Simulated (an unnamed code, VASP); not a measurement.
## Si16N: VASP beside the unnamed code

```
Si N
1.0
     0.00000    5.43000    5.43000
     5.43000    0.00000    5.43000
     5.43000    5.43000    0.00000
Si N
16 1
Direct
  0.99460 0.01214 0.99391
  0.10628 0.15995 0.10546
  0.05359 0.97423 0.47381
  0.13296 0.12180 0.62121
  0.01498 0.51484 0.01444
  0.13980 0.63956 0.13907
  0.99454 0.49460 0.51171
  0.10623 0.60620 0.65954
  0.47456 0.97430 0.05274
  0.62192 0.12181 0.13222
  0.50819 0.00866 0.50749
  0.63458 0.13501 0.63400
  0.51246 0.49461 0.99387
  0.66009 0.60632 0.10561
  0.47432 0.55380 0.47367
  0.62171 0.63337 0.62102
  0.32662 0.82694 0.32588
```

Alike in both runs: functional PBE; k mesh 2 × 2 × 2; occupations fermi-dirac, width 0.02 eV; collinear spin.

The unnamed code relaxed the structure, and its values are those at the end. VASP's run is a single point on that final structure, the one shown.

|  | VASP | unnamed code |
| --- | --- | --- |
| version | VASP 6.6.1 | unnamed code |
| potentials or method | VASP PAW PBE potentials, release 64 (Si, N) | scalar-relativistic, plane waves, PAW |
| plane-wave cutoff (eV) | 520 | 420 |
| valence electrons in the cell | 69 | 69 |

VASP gave:

```
rms of the force components (eV/Å) : 0.027
net moment per atom (μB)           : 0.00
```

Problem. Which values does the unnamed code return?

Solution. rms of the force components (eV/Å): 0.028; net moment per atom (μB): 0.00.

With one functional, cell and mesh, what is left measures potentials, basis and numerics. The unnamed code's warnings: seeded moment not kept.

The k mesh is coarse, so the values compare programs but aren't converged.

Run times:

|  | VASP | unnamed code |
| --- | --- | --- |
| wall time | not given | 248 s |
| run on | 1 core | 1 thread |
| processor | Intel Xeon Platinum 8375C (Ice Lake) | Arm Neoverse V2 |
| launch command | `mpirun -np 1 vasp_std > vasp.out` | `dft run input.yaml --threads 1 --pin off --max-ram 3072MiB --backend cpu --events-out ev --progress --plain --runs-dir out` |

Each run was timed once on a host shared with other jobs, which can slow it. The unnamed code's time covers its whole relaxation, of 10 steps. The unnamed code was a development build. These times show the scale of the cost.
